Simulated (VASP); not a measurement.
Write the native input for VASP 6.6.1 that does the following.

```
Task                   : single point
Functional             : PBEsol
Potentials or basis    : VASP PAW PBE potentials, release 64 (Ti_sv, Si)
Cutoff                 : 550 eV
k mesh                 : 12 × 12 × 12
Occupations            : gaussian, width 0.1 eV
Spin                   : no spin polarisation
Dipole correction      : no
Second try             : timeout
Further INCAR settings : ALGO = Normal; EDIFF = 1e-06; NBANDS = 41
```

The structure of Ti5Si lies in POSCAR:

```
Ti5Si
1.0
    2.5172514425      1.4533357979      4.4326478419
   -2.5172514425      1.4533357979      4.4326478419
    0.0000000000     -2.9066715958      4.4326478419
Ti Si
5 1
Direct
    0.1513292090      0.1513292090      0.1513292090
    0.6036798056      0.3963201944      0.0000000000
    0.0000000000      0.6036798056      0.3963201944
    0.8486707910      0.8486707910      0.8486707910
    0.3963201944      0.0000000000      0.6036798056
    0.5000000000      0.5000000000      0.5000000000
```

One way to write it, as run:

INCAR

```
PREC = Accurate ; ENCUT = 550
EDIFF = 1E-6 ; ISMEAR = 0
SIGMA = 0.1 ; LREAL = False
LASPH = True ; NELM = 120
ALGO = Normal ; ISIF = 2
LWAVE = False ; LCHARG = False
GGA = PS ; NBANDS = 41
GGA_COMPAT = False ; KPAR = 8
```

KPOINTS

```
Automatic mesh
0
Gamma
  12 12 12
```

Potentials or basis: VASP PAW PBE potentials, release 64 (Ti_sv, Si).

Run with:

```console
$ cat potpaw_PBE.64/Ti_sv/POTCAR potpaw_PBE.64/Si/POTCAR > POTCAR
$ mpirun -np 8 vasp_std > vasp.out
```

It gave:

```json
{
 "Pressure": "-3.7 GPa",
 "Largest force": "0.004 eV/Å",
 "Band gap on the k mesh": "zero (bands 32 and 33 overlap by 0.60 eV)"
}
```

Caveat: the cell stands under tension; the PAW data sets were made with another functional, which shifts forces and pressure a little.

Run time: 2.9 min on 8 MPI ranks on Intel(R) Xeon(R) Platinum 8259CL CPU @ 2.50GHz (Skylake/Cascade Lake) (shared host), peak memory 0.73 GiB a rank.
